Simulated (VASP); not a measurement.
# Pd (P6/mmm) in VASP: a series of runs

Runs on Pd. Level: PBE. Tasks: single point.

Everything below comes from runs of VASP 6.6.1. Logs are shortened: lines on timing, memory, paths and dates and some standing lists are left out, and cuts for length are marked.

## 1. The cell of the first run

The structure is hexagonal, space group P6/mmm (No. 191). The conventional cell has a = 2.288 Å, b = 2.288 Å, c = 2.198 Å, α = 90.00°, β = 90.00°, γ = 120.00°. Within 2.9 Å of Pd (site symmetry 6/mmm) lie 8 Pd at 2.20 to 2.29 Å.

This isn't the form of Pd at room conditions, which is fcc.

## 2. Single point, PBE

Input file INCAR:

```
SYSTEM = Pd
PREC = Accurate ; ENCUT = 500
EDIFF = 1E-6 ; ISMEAR = -1
SIGMA = 0.08 ; LREAL = .FALSE.
LASPH = .TRUE. ; NELM = 120
ALGO = Normal ; ISIF = 2
LWAVE = .FALSE. ; LCHARG = .FALSE.
GGA = PE ; NBANDS = 11
GGA_COMPAT = .FALSE.
```

Input file KPOINTS:

```
regular mesh
0
G
  16 16 15
  0 0 0
```

Input file POSCAR:

```
Pd
1.0
    2.2883034072      0.0000000000      0.0000000000
   -1.1441517036      1.9817288822      0.0000000000
    0.0000000000      0.0000000000      2.1982187295
Pd
1
Direct
    0.0000000000      0.0000000000      0.0000000000
```

Potentials or basis: VASP PAW PBE potentials, release 64 (Pd).

Run with:

```bash
$ cat potpaw_PBE.64/Pd/POTCAR > POTCAR
$ mpirun -np 1 vasp_std > vasp.out
```

OUTCAR:

```text
SYSTEM = Pd
   PREC = Accurate
   ENCUT = 500
   EDIFF = 1E-6
   ISMEAR = -1
   LREAL = .FALSE.
   LASPH = .TRUE.
   NELM = 120
   ISIF = 2
   GGA = PE

 ion  position               nearest neighbor table
   1  0.000  0.000  0.000-

  LATTYP: Found a hexagonal cell.
 ALAT       =     2.2883034072
 C/A-ratio  =     0.9606325466

  Lattice vectors:

 A1 = (   2.2883034072,   0.0000000000,   0.0000000000)
 A2 = (  -1.1441517036,   1.9817288822,   0.0000000000)
 A3 = (   0.0000000000,   0.0000000000,   2.1982187295)

Analysis of symmetry for initial positions (statically):
=====================================================================
 Subroutine PRICEL returns:
 Original cell was already a primitive cell.

 Routine SETGRP: Setting up the symmetry group for a
 hexagonal supercell.

 Subroutine GETGRP returns: Found 24 space group operations
 (whereof 24 operations were pure point group operations)
 out of a pool of 24 trial point group operations.

The static configuration has the point symmetry D_6h.

Analysis of symmetry for dynamics (positions and initial velocities):
=====================================================================
 Subroutine PRICEL returns:
 Original cell was already a primitive cell.

 Routine SETGRP: Setting up the symmetry group for a
 hexagonal supercell.

 Subroutine GETGRP returns: Found 24 space group operations
 (whereof 24 operations were pure point group operations)
 out of a pool of 24 trial point group operations.

The dynamic configuration has the point symmetry D_6h.

 Subroutine INISYM returns: Found 24 space group operations
 (whereof 24 operations are pure point group operations),
 and found     1 'primitive' translations

----------------------------------------------------------------------------------------

                                     Primitive cell

  volume of cell :       9.9685

  direct lattice vectors                    reciprocal lattice vectors
     2.288303407  0.000000000  0.000000000     0.437004987  0.252304947  0.000000000
    -1.144151704  1.981728882  0.000000000     0.000000000  0.504609893  0.000000000
     0.000000000  0.000000000  2.198218730     0.000000000  0.000000000  0.454913784

  length of vectors
     2.288303407  2.288303407  2.198218730     0.504609893  0.504609893  0.454913784

  position of ions in fractional coordinates (direct lattice)
[... 80 lines left out ...]
   NSW    =      0    number of steps for IOM
   IBRION =     -1    ionic relax: 0-MD 1-quasi-New 2-CG
   NFREE  =      0    steps in history (QN), initial steepest desc. (CG)
   ISIF   =      2    stress and relaxation
   ISYM   =      2    0-nonsym 1-usesym 2-fastsym
   POTIM  = 0.5000    time-step for ionic-motion
   TEBEG  =    0.0;   TEEND  =   0.0 temperature during run
   PSTRESS=    0.0 pullay stress
   NELECT =      10.0000    total number of electrons
   NUPDOWN=      -1.0000    fix difference up-down
   EMIN   =  10.00;   EMAX   =-10.00  energy-range for DOS
   EFERMI =   0.00;   METHOD = LEGACY
   ISMEAR =    -1;   SIGMA  =   0.08  broadening in eV -4-tet -1-fermi 0-gaus
   EFERMI_NEDOS =   21; number of points for ismear=-14 and -15
   IALGO  =     38    algorithm
   IMIX   =      4    mixing-type and parameters
     AMIX     =   0.40;   BMIX     =  1.00
     AMIX_MAG =   1.60;   BMIX_MAG =  1.00
  volume/ion in A,a.u.               =       9.97        67.27
  Fermi-wavevector in a.u.,A,eV,Ry     =   1.638822  3.096925 36.541699  2.685739
  Thomas-Fermi vector in A             =   2.729731
   LORBIT       =      0    0 simple, 1 ext, 2 COOP (PROOUT), +10 PAW based schemes
   GGA     = PE    functional components
   LHFCALC =     F    Hartree Fock is set to
   AEXX    =    0.0000 exact exchange contribution
   IVDW    =     0    specifies the selected vdW correction
   LEPSILON=     F    determine dielectric tensor
   LRPA    =     F    only Hartree local field effects (RPA)
 non-spin polarized calculation
  energy-cutoff  :      500.00
  volume of cell :        9.97
 maximum number of plane-waves:       264
 NGX is ok and might be reduce to    18

 number of electron      10.0000005 magnetization

 Free energy of the ion-electron system (eV)
  ---------------------------------------------------
  ext. energy  EPLUGINS =         0.00000000
  ---------------------------------------------------
  free energy    TOTEN  =        -1.57935248 eV

  energy without entropy =       -1.56614917  energy(sigma->0) =       -1.57275082

 E-fermi :  18.4056     XC(G=0): -15.6913

 val. band max:       18.4045573913   @ k =   0.1875   0.1875   0.0000
 cond. band min:      18.4140319688   @ k =   0.1250  -0.0000   0.0667
 fundamental gap:      0.0094745775
 Fermi energy:        18.4055939905

 k-point     1 :       0.0000    0.0000    0.0000
  band No.  band energies     occupation
      1       7.6970      2.00000
      2       8.6706      2.00000
      3      12.7509      2.00000
      4      12.7509      2.00000
      5      18.7285      0.03472
      6      18.7285      0.03472
      7      34.9946      0.00000
      8      37.7894      0.00000
      9      42.5832      0.00000
     10      46.0384      0.00000
     11      46.0384      0.00000
[... 309 lines left out ...]
 k-point    24 :       0.2500    0.1875    0.0000
  band No.  band energies     occupation
      1      10.2840      2.00000
      2      10.4912      2.00000
      3      12.7723      2.00000
      4      15.5653      2.00000
      5      17.4192      1.99999
      6      20.2484      0.00000
      7      32.4441      0.00000
      8      33.7002      0.00000
      9      42.3116      0.00000
     10      42.6636      0.00000
     11      47.3297      0.00000

 [... further k-points ...]

------------------------ aborting loop because EDIFF is reached ----------------------------------------

  FORCE on cell =-STRESS in cart. coord.  units (eV):
  Direction    XX          YY          ZZ          XY          YZ          ZX
  --------------------------------------------------------------------------------------
  -------------------------------------------------------------------------------------
  Total       17.2225177     17.2225177     16.9482396      0.0000000      0.0000000      0.0000000
  in kB     2768.0789442   2768.0789442   2723.9957563      0.0000000      0.0000000      0.0000000
  external PRESSURE =    2753.3845482 kB  Pullay stress =       0.0000000 kB

 VOLUME and BASIS-vectors are now :
 -----------------------------------------------------------------------------
  energy-cutoff  :      500.00
  volume of cell :        9.97
      direct lattice vectors                 reciprocal lattice vectors
     2.288303407  0.000000000  0.000000000     0.437004987  0.252304947  0.000000000
    -1.144151704  1.981728882  0.000000000     0.000000000  0.504609893  0.000000000
     0.000000000  0.000000000  2.198218730     0.000000000  0.000000000  0.454913784

 POSITION                                       TOTAL-FORCE (eV/Angst)
 -----------------------------------------------------------------------------------
      0.00000      0.00000      0.00000         0.000000      0.000000      0.000000
 -----------------------------------------------------------------------------------
    total drift:                                0.000000      0.000000      0.000000

  FREE ENERGIE OF THE ION-ELECTRON SYSTEM (eV)
  ---------------------------------------------------
  free  energy   TOTEN  =        -1.5793524756 eV

  energy  without entropy=       -1.5661491659  energy(sigma->0) =       -1.57275082
```

stdout:

```text
POSCAR found type information on POSCAR Pd
 POSCAR found :  1 types and       1 ions
 scaLAPACK will be used
 LDA part: xc-table for (Slater+PW92), standard interpolation
 POSCAR, INCAR and KPOINTS ok, starting setup
 FFT: planning ... GRIDC
 FFT: planning ... GRID_SOFT
 FFT: planning ... GRID
 WAVECAR not read
 entering main loop
```

Run time: 40 s. Hardware: 1 thread of Intel Xeon 8259CL, shared host; peak memory 0.14 GiB.

Results:

* Free energy: -1.5794 eV
* Pressure: 275.3 GPa
* Band gap on the k mesh: zero (bands 5 and 6 overlap by 5.02 eV)

Caveat: the cell stands under pressure.

## 3. Single point, PBE

This run uses another cell than the first one, of 11.30 Å³/atom.

Input file INCAR:

```
  PREC = Accurate
  ENCUT = 500
  EDIFF = 1E-6
  ISMEAR = -1
  SIGMA = 0.08
  LREAL = False
  LASPH = True
  NELM = 120
  ALGO = Normal
  ISIF = 2
  LWAVE = False
  LCHARG = False
  GGA = PE
  NBANDS = 11
  GGA_COMPAT = False
```

Input file KPOINTS:

```
regular mesh
0
Gamma
  16 16 15
```

Input file POSCAR:

```
Pd
1.0
    2.3831717369      0.0000000000      0.0000000000
   -1.1915858685      2.0638872657      0.0000000000
    0.0000000000      0.0000000000      2.2969159375
Pd
1
Direct
    0.0000000000      0.0000000000      0.0000000000
```

Potentials or basis: VASP PAW PBE potentials, release 64 (Pd).

Run with:

```bash
$ cat potpaw_PBE.64/Pd/POTCAR > POTCAR
$ mpirun -np 1 vasp_std > vasp.out
```

Wall time 42 s (1 thread of Intel Xeon 8259CL, shared host); peak memory 0.14 GiB.

It converged, with:

```yaml
Free_energy: -3.3001 eV
Pressure: 151.2 GPa
Band_gap_on_the_k_mesh: zero (bands 5 and 6 overlap by 4.04 eV)
```

Stress tensor (GPa, compression positive):
```
151.64   0.00   0.00
  0.00 151.64   0.00
  0.00   0.00 150.33
```

Levels at points of the mesh, in eV from the Fermi level:
| k point | band 1 | band 2 | band 3 | band 4 | band 5 | band 6 | band 7 | band 8 | band 9 | band 10 |
| --- | --- | --- | --- | --- | --- | --- | --- | --- | --- | --- |
| (0.00, 0.00, 0.00) | -9.50 | -8.11 | -4.66 | -4.66 | 0.23 | 0.23 | 17.16 | 18.55 | 24.79 | 26.53 |
| (0.50, 0.00, 0.00) | -8.60 | -6.39 | -2.97 | -0.45 | 0.26 | 0.69 | 9.67 | 17.00 | 21.04 | 24.76 |

Caveat: the cell stands under pressure.

## 4. Single point, PBE

This run uses another cell than the first one, of 15.28 Å³/atom.

Input file INCAR:

```
PREC = Accurate ; ENCUT = 500
EDIFF = 1E-6 ; ISMEAR = -1
SIGMA = 0.08 ; LREAL = F
LASPH = T ; NELM = 120
ALGO = Normal ; ISIF = 2
LWAVE = F ; LCHARG = T
GGA = PE ; LELF = T
LVHAR = T ; NBANDS = 11
GGA_COMPAT = F
```

KPOINTS is that of step 3.

Input file POSCAR:

```
Pd
1.0
    2.6256703409      0.0000000000      0.0000000000
   -1.3128351705      2.2738972172      0.0000000000
    0.0000000000      0.0000000000      2.5600844890
Pd
1
Direct
    0.0000000000      0.0000000000      0.0000000000
```

Run with:

```bash
$ cat potpaw_PBE.64/Pd/POTCAR > POTCAR
$ mpirun -np 1 vasp_std > vasp.out
```

Wall time 49 s (1 thread of Intel Xeon 8259CL, shared host); peak memory 0.16 GiB.

Results (log left out):

- Free energy: -4.9269 eV
- Pressure: 14.4 GPa
- Band gap on the k mesh: zero (bands 5 and 6 overlap by 2.14 eV)

Stress tensor (GPa, compression positive):
```
14.45  0.00  0.00
 0.00 14.45  0.00
 0.00  0.00 14.33
```

Levels at points of the mesh, in eV from the Fermi level:
```tsv
k point	band 1	band 2	band 3	band 4	band 5	band 6	band 7	band 8	band 9	band 10
(0.00, 0.00, 0.00)	-6.97	-5.18	-2.95	-2.95	0.04	0.04	16.23	17.56	23.37	23.37
(0.50, 0.00, 0.00)	-5.57	-4.13	-1.92	-0.37	0.38	1.00	7.09	15.27	19.92	22.89
```

Caveat: the cell stands under pressure.

## 5. Overview

```csv
cell,gap on the mesh (eV),pressure (GPa)
"a = 2.288, b = 2.288, c = 2.198 Å, angles 90.0, 90.0, 120.0°, 1 atom",none,275.3
"a = 2.383, b = 2.383, c = 2.297 Å, angles 90.0, 90.0, 120.0°, 1 atom",none,151.2
"a = 2.626, b = 2.626, c = 2.560 Å, angles 90.0, 90.0, 120.0°, 1 atom",none,14.4
```

Alike in all rows: task single point; level PBE; potentials or basis VASP PAW PBE potentials, release 64 (Pd); no spin polarisation; k mesh 16 × 16 × 15; cutoff (eV) 500; smearing fermi-dirac 0.08 eV.

Caveats: the cell stands under pressure.

Absolute energies hang on the potentials; compare differences alone.

The gap in the log of VASP goes by the Fermi energy; the results here count the filled bands.